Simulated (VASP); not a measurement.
Li16H2O, 19 atoms in the cell. The cell holds a slab with vacuum, 19 atoms: a = 6.650 Å, b = 6.650 Å, c = 24.554 Å, α = 90.00°, β = 90.00°, γ = 90.00°. 

* Program: VASP 6.6.1
* Task: single point
* Functional: PBE
* Dispersion: D3(BJ)
* Potentials or basis: VASP PAW PBE potentials, release 64 (Li_sv, O, H)
* Cutoff: 520 eV
* k mesh: 3 × 3 × 1
* Occupations: gaussian, width 0.1 eV
* Spin: no spin polarisation
* Dipole correction: yes
* Further INCAR settings: LREAL = Auto; ALGO = Normal; EDIFF = 1e-07; NBANDS = 43

Potentials or basis: VASP PAW PBE potentials, release 64 (Li_sv, O, H).

Launch:

```sh
$ cat potpaw_PBE.64/Li_sv/POTCAR potpaw_PBE.64/O/POTCAR potpaw_PBE.64/H/POTCAR > POTCAR
$ mpirun -np 1 vasp_std > vasp.out
```

Hardware: 1 thread of Intel Xeon 8259CL, on a shared host.

Question: Estimate the wall time of this run.

Answer: It took 18 min on 1 thread of Intel Xeon 8259CL, on a shared host, peak memory 0.96 GiB. Counts: scf iterations 28, k points 5.
